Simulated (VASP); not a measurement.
Wanted: the native input for a VASP 6.6.1 run.

```yaml
Task: single point
Functional: HSE06
Potentials_or_basis: VASP PAW PBE potentials, release 64 (In_d, Sb_d_GW)
Cutoff: 400 eV
k_mesh: 4 × 4 × 4
Occupations: fermi-dirac, width 0.05 eV
Spin: no spin polarisation
Dipole_correction: no
Grid_for_exact_exchange_PRECFOCK: Normal
Further_INCAR_settings: ALGO = Normal; EDIFF = 1e-06; NBANDS = 21
Share_of_exact_exchange: 0.25
Screening_parameter: 0.2079 1/Å
```

Crystal: InSb (zinc blende type).

```
In Sb
1.0
     0.00000    3.32000    3.32000
     3.32000    0.00000    3.32000
     3.32000    3.32000    0.00000
In Sb
1 1
Direct
  0.00522 0.00522 0.00522
  0.25000 0.25000 0.25000
```

These files were run (other wordings do the same):

POSCAR

```
InSb
1.0
    0.0000000000      3.3200000000      3.3200000000
    3.3200000000      0.0000000000      3.3200000000
    3.3200000000      3.3200000000      0.0000000000
In Sb
1 1
Direct
    0.0052170205      0.0052170205      0.0052170205
    0.2500000000      0.2500000000      0.2500000000
```

INCAR.step1

```
PREC     = Accurate       # precision mode
ENCUT    = 400            # plane-wave cutoff, eV
EDIFF    = 1E-5           # SCF threshold, eV
ISMEAR   = -1             # smearing method
SIGMA    = 0.05           # smearing width, eV
LREAL    = F              # projectors in reciprocal space
LASPH    = T              # aspherical terms in the spheres
NELM     = 120            # most SCF steps
ALGO     = Normal         # electronic algorithm
ISIF     = 2              # what is computed and relaxed
LWAVE    = T              # write WAVECAR
LCHARG   = F              # write CHGCAR
NBANDS   = 21             # bands
GGA      = PE             # functional
GGA_COMPAT= F
```

INCAR.step2

```
PREC     = Accurate       # precision mode
ENCUT    = 400            # plane-wave cutoff, eV
EDIFF    = 1E-6           # SCF threshold, eV
ISMEAR   = -1             # smearing method
SIGMA    = 0.05           # smearing width, eV
LREAL    = F              # projectors in reciprocal space
LASPH    = T              # aspherical terms in the spheres
NELM     = 120            # most SCF steps
ALGO     = Normal         # electronic algorithm
ISIF     = 2              # what is computed and relaxed
LWAVE    = F              # write WAVECAR
LCHARG   = F              # write CHGCAR
GGA      = PE             # functional
LHFCALC  = T              # exact exchange
HFSCREEN = 0.2079         # screening, 1/A
PRECFOCK = Normal       
NBANDS   = 21             # bands
ISTART   = 1            
GGA_COMPAT= F
```

KPOINTS

```
regular mesh
0
Gamma
  4 4 4
```

Potentials or basis: VASP PAW PBE potentials, release 64 (In_d, Sb_d_GW).

Run with:

```bash
$ cat potpaw_PBE.64/In_d/POTCAR potpaw_PBE.64/Sb_d_GW/POTCAR > POTCAR
$ cp INCAR.step1 INCAR
$ mpirun -np 1 vasp_std > vasp.out
$ cp INCAR.step2 INCAR
$ mpirun -np 1 vasp_std > vasp.out
```

It gave:

```json
{
 "Pressure": "-1.5 GPa",
 "Largest force": "0.372 eV/Å",
 "Band gap on the k mesh": "zero (filled and empty bands touch)"
}
```

Caveat: the k points lie up to 0.41 Å⁻¹ apart; the PAW data sets were made with another functional, which shifts forces and pressure a little; spin-orbit coupling is left out, which moves the levels of the heavy elements.

Run time: 36 min on 1 thread of AMD EPYC 7R43 64-Core Processor (Zen 3), with other jobs on the host, peak memory 0.27 GiB.
